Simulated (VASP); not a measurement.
K2Hf3:

```
CELL_PARAMETERS angstrom
3.95205 0.00000 0.00000
0.00000 3.95205 0.00000
0.00000 0.00000 9.23572
ATOMIC_POSITIONS crystal
K 0.00000 0.00000 0.00000
K 0.00000 0.00000 0.50000
Hf 0.50000 0.50000 0.00000
Hf 0.00000 0.50000 0.71797
Hf 0.50000 0.00000 0.28203
```

The cell was generated, and may not be a known phase.

| Quantity | Value |
| --- | --- |
| Program | VASP 6.6.1 |
| Task | relaxation of cell and atoms |
| Functional | PBE |
| Potentials or basis | VASP PAW PBE potentials, release 64 (K_sv, Hf_pv) |
| Cutoff | 600 eV |
| k mesh | 4 × 4 × 2 |
| Occupations | gaussian, width 0.1 eV |
| Spin | no spin polarisation |

At the start: pressure 3.6 GPa; volume 28.85 Å³/atom.

Where does the relaxation end?

Over 13 steps the energy falls by 459.4 meV/atom and the volume is 37.86 Å³/atom (+31.2 %); space group P-4m2 (No. 115, to 0.1 Å) before and after.

Step by step:
| step | energy change (eV) | largest force (eV/Å) | pressure (GPa) | volume (Å³) |
| --- | --- | --- | --- | --- |
| 1 | 0.0000 | 2.3958 | 3.61 | 144.25 |
| 2 | -0.7361 | 2.0437 | 1.42 | 158.24 |
| 3 | -1.5526 | 1.4101 | -1.13 | 190.16 |
| 4 | -1.6761 | 1.1171 | -1.78 | 205.91 |
| 5 | -2.0004 | 0.1581 | 0.05 | 194.05 |
| 6 | -2.0157 | 0.1258 | 0.61 | 191.26 |
| 7 | -2.1962 | 0.2147 | 0.42 | 192.33 |
| 8 | -2.2718 | 0.3598 | 0.41 | 192.39 |
| 9 | -2.2741 | 0.3507 | 0.40 | 192.47 |
| 10 | -2.2805 | 0.0680 | -0.69 | 197.96 |
| 11 | -2.2870 | 0.0985 | -0.26 | 195.64 |
| 12 | -2.2932 | 0.0639 | -0.16 | 193.22 |
| 13 | -2.2970 | 0.0082 | 0.00 | 189.30 |

Final structure:
```yaml
crystal:
  lattice:
    - [4.04934, 0.00000, 0.00000]
    - [0.00000, 4.04934, 0.00000]
    - [0.00000, 0.00000, 11.54498]
  atoms:
    - { symbol: K, position: [0.00000, 0.00000, 0.00000] }
    - { symbol: K, position: [0.00000, 0.00000, 0.50000] }
    - { symbol: Hf, position: [0.50000, 0.50000, 0.00000] }
    - { symbol: Hf, position: [0.00000, 0.50000, 0.79151] }
    - { symbol: Hf, position: [0.50000, 0.00000, 0.20849] }
```

Caveat: the k points lie up to 0.39 Å⁻¹ apart in the final cell, too coarse for converged energies and pressures of a metal; the volume moved by over 15 % at a fixed basis, so the end points are rough.

The PBE cell relaxation behind this (5 atoms in its input) needed 29 min on one MPI rank of Intel Xeon 8259CL. Launch command: `mpirun -np 1 vasp_std > vasp.out`. The host was shared, so the time is rough.
